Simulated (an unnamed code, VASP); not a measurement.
# Two plane-wave programs on GaN

File POSCAR:

```
GaN
1.0
    0.0000000000      2.2826708204      2.2489367689
    2.2826708204      0.0000000000      2.2489367689
    2.2826708204      2.2826708204      0.0000000000
Ga N
1 1
Direct
    0.0000000000      0.0000000000      0.0000000000
    0.7500000000      0.7500000000      0.7500000000
```

INCAR.step1

```
  PREC = Accurate
  ENCUT = 1460
  ISMEAR = 0
  SIGMA = 0.05
  LREAL = F
  LASPH = T
  NELM = 120
  NBANDS = 16
  GGA = PE
  ALGO = Normal
  EDIFF = 1E-5
  LWAVE = T
  LCHARG = F
  GGA_COMPAT = F
```

File INCAR.step2:

```
  PREC = Accurate
  ENCUT = 1460
  EDIFF = 1E-6
  ISMEAR = 0
  SIGMA = 0.05
  LREAL = F
  LASPH = T
  NELM = 120
  ALGO = Normal
  ISIF = 2
  LWAVE = F
  LCHARG = F
  METAGGA = R2SCAN
  LMIXTAU = T
  NBANDS = 16
  ISTART = 1
  GGA_COMPAT = F
```

File KPOINTS:

```
regular mesh
0
Gamma
  10 10 10
```

Input for the unnamed code:

```yaml
crystal:
  lattice:
    - [0.0, 2.2826708204, 2.2489367689]
    - [2.2826708204, 0.0, 2.2489367689]
    - [2.2826708204, 2.2826708204, 0.0]
  atoms:
    - { symbol: Ga, position: [0.0, 0.0, 0.0] }
    - { symbol: "N", position: [0.75, 0.75, 0.75] }
basis:
  ecutwfc: 500
kpoints:
  mp_grid: { grid: [10, 10, 10] }
hamiltonian:
  xc: r2scan
scf:
  occupations: { method: gaussian, width: 0.05 }
output:
  forces: true
  stress: true
  eigenvalues: true
```

Change from the starting cell: strain +0.015 along x and y, +0.000 along z, atoms carried along.

Alike in both runs: task single point; functional r2SCAN; k mesh 10 × 10 × 10; occupations gaussian, width 0.05 eV; no spin polarisation.

```csv
,VASP,unnamed code
version,VASP 6.6.1,unnamed code
potentials or method,"VASP PAW PBE potentials, release 64 (Ga_d, N_h)","scalar-relativistic, plane waves, PAW"
plane-wave cutoff (eV),1460,500
valence electrons in the cell,18,18
```

```csv
,VASP,unnamed code,unnamed code less VASP
gap on the k mesh at the Fermi level (eV),1.92,1.92,+0.007
least direct gap on the mesh (eV),1.92,1.92,+0.007
pressure (GPa),-4.5,-5.5,-1.02
"traceless stress, the component that is largest in VASP (GPa)",1.28,1.29,+0.008
```

VASP's potentials were made for PBE, not for r2SCAN.

How long it took:

|  | unnamed code | VASP |
| --- | --- | --- |
| wall time | 3.6 s | not given |
| run on | 2 threads | 1 core |
| processor | Intel Xeon Platinum 8375C (Ice Lake) | Intel Xeon Platinum 8375C (Ice Lake) |
| launch command | `dft run input.yaml --threads 2 --pin off --max-ram 5120MiB --backend cpu --events-out ev --progress --plain --runs-dir out` | `mpirun -np 1 vasp_std > vasp.out` |

Each time is that of a single run on a shared host, so it is rough. A time includes anything else that the run computed. The unnamed code was a development build. These times show the scale of the cost.
